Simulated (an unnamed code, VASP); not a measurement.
Al3Cu2 in VASP and in the unnamed code

File INCAR:

```
PREC = Accurate ; ENCUT = 600
EDIFF = 1E-6 ; ISMEAR = 0
SIGMA = 0.1 ; LREAL = F
LASPH = T ; NELM = 80
ALGO = Fast ; ISIF = 3
LWAVE = F ; LCHARG = F
GGA = PS ; IVDW = 13
IBRION = 2 ; NSW = 80
EDIFFG = -0.01
```

KPOINTS

```
regular mesh
0
Gamma
  12 12 8
```

The input POSCAR:

```
Al3Cu2
1.0
    4.0919516368      0.0000000000      0.0000000000
   -2.0459758184      3.5437340685      0.0000000000
    0.0000000000      0.0000000000      4.9927787000
Al Cu
3 2
Direct
    0.0000000000      0.0000000000      0.0000000000
    0.3333333333      0.6666666667      0.3499253500
    0.6666666667      0.3333333333      0.6500746500
    0.3333333333      0.6666666667      0.8395121300
    0.6666666667      0.3333333333      0.1604878700
```

Input for the unnamed code:

```yaml
crystal:
  lattice:
    - [4.0919516368, 0.0, 0.0]
    - [-2.0459758184, 3.5437340685, 0.0]
    - [0.0, 0.0, 4.9927787]
  atoms:
    - { symbol: Al, position: [0.0, 0.0, 0.0] }
    - { symbol: Al, position: [0.3333333333, 0.6666666667, 0.34992535] }
    - { symbol: Al, position: [0.6666666667, 0.3333333333, 0.65007465] }
    - { symbol: Cu, position: [0.3333333333, 0.6666666667, 0.83951213] }
    - { symbol: Cu, position: [0.6666666667, 0.3333333333, 0.16048787] }
basis:
  ecutwfc: 420
kpoints:
  mp_grid: { grid: [12, 12, 8] }
hamiltonian:
  xc: pbesol
  dispersion: d4
scf:
  occupations: { method: gaussian, width: 0.1 }
output:
  forces: true
  stress: true
  eigenvalues: true
  write_density: true
  write_potential: true
  elf: true
  volumetric_format: npy
relax:
  adjacent_minimum: "off"
  f_tol: 0.01
  max_steps: 60
  cell: { stress_tol: 0.05 }
```

Alike in both runs: task relaxation of cell and atoms; functional PBEsol; dispersion D4; k mesh 12 × 12 × 8; occupations gaussian, width 0.1 eV; no spin polarisation.

|  | VASP | unnamed code |
| --- | --- | --- |
| version | VASP 6.6.1 | unnamed code |
| potentials or method | VASP PAW PBE potentials, release 64 (Al, Cu) | scalar-relativistic, plane waves, PAW |
| plane-wave cutoff (eV) | 600 | 420 |
| valence electrons in the cell | 31 | 47 |

|  | VASP | unnamed code | unnamed code less VASP |
| --- | --- | --- | --- |
| gap on the k mesh at the Fermi level, each at its own relaxed structure (eV) | none | none | - |
| relaxed volume (Å³/atom) | 14.22 | 14.18 | -0.037 |
| relaxed length of the cell vector where the two differ most in proportion (Å) | 4.072 | 4.068 | -0.0040 |

VASP's potentials were made for PBE, not for PBEsol. A gap of «none» marks a metal or a gap that the smearing closes. VASP's potentials hold 31 valence electrons a cell and the unnamed code's 47, so a difference there can come from the potentials and not from the codes.

Run times:

- unnamed code: 68 s of wall time on 1 thread of an Intel Xeon at 2.7 GHz, started by `dft run input.yaml --threads 1 --pin off --max-ram 2560MiB --backend cpu --events-out ev --progress --plain --runs-dir out`.

Each run was timed once on a host shared with other jobs, which can slow it. The unnamed code's time covers its whole relaxation, of 5 steps. The unnamed code was a development build. These times show the scale of the cost.
